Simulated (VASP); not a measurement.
Si5Ge:

```
CELL_PARAMETERS angstrom
5.12436 0.00000 0.00000
-2.56218 4.43783 0.00000
0.00000 0.00000 4.88829
ATOMIC_POSITIONS crystal
Si 0.33333 0.66667 0.76948
Si 0.66667 0.33333 0.76948
Si 0.66667 0.33333 0.23052
Si 0.33333 0.66667 0.23052
Si 0.00000 0.00000 0.50000
Ge 0.00000 0.00000 0.00000
```

The cell was generated, and may not be a known phase.

```yaml
Program: VASP 6.6.1
Task: relaxation of cell and atoms
Functional: PBE
Potentials_or_basis: VASP PAW PBE potentials, release 64 (Si, Ge_d)
Cutoff: 500 eV
k_mesh: 4 × 4 × 3
Occupations: gaussian, width 0.2 eV
Spin: no spin polarisation
```

At the start: pressure -4.1 GPa; volume 18.53 Å³/atom.

How do energy, volume and symmetry change on relaxing?

Over 11 steps the energy falls by 305.2 meV/atom and the volume is 15.44 Å³/atom (-16.7 %); space group P6/mmm (No. 191, to 0.1 Å) before and after.

The path:
| step | energy change (eV) | largest force (eV/Å) | pressure (GPa) | volume (Å³) |
| --- | --- | --- | --- | --- |
| 1 | 0.0000 | 1.9023 | -4.11 | 111.16 |
| 2 | -1.3440 | 0.2320 | -6.37 | 103.31 |
| 3 | -1.6845 | 0.2116 | 0.31 | 93.52 |
| 4 | -1.7517 | 0.3128 | -2.24 | 95.91 |
| 5 | -1.7526 | 0.3133 | -3.51 | 97.33 |
| 6 | -1.7559 | 0.3176 | -3.15 | 96.89 |
| 7 | -1.7947 | 0.2922 | 1.78 | 91.39 |
| 8 | -1.8017 | 0.3016 | 0.31 | 92.88 |
| 9 | -1.8221 | 0.1910 | 0.28 | 92.76 |
| 10 | -1.8311 | 0.0167 | 0.41 | 92.60 |
| 11 | -1.8312 | 0.0353 | 0.38 | 92.61 |

Final structure:
```yaml
crystal:
  lattice:
    - [4.54846, 0.00000, 0.00000]
    - [-2.27423, 3.93908, 0.00000]
    - [0.00000, 0.00000, 5.16916]
  atoms:
    - { symbol: Si, position: [0.33333, 0.66667, 0.74478] }
    - { symbol: Si, position: [0.66667, 0.33333, 0.74478] }
    - { symbol: Si, position: [0.66667, 0.33333, 0.25522] }
    - { symbol: Si, position: [0.33333, 0.66667, 0.25522] }
    - { symbol: Si, position: [0.00000, 0.00000, 0.50000] }
    - { symbol: Ge, position: [0.00000, 0.00000, 0.00000] }
```

Caveat: the k points lie up to 0.41 Å⁻¹ apart in the final cell, too coarse for converged energies and pressures of a metal; the volume moved by over 15 % at a fixed basis, so the end points are rough; the relaxation stopped at a loose force limit of 0.08 eV/Å, so its end isn't a converged minimum.

Time and hardware: the PBE cell relaxation behind this (6 atoms in its input) took 3.2 min (wall time) on one MPI rank of Intel Xeon (Emerald Rapids). The command was `mpirun -np 1 vasp_std > vasp.out`. The host was shared with other jobs.
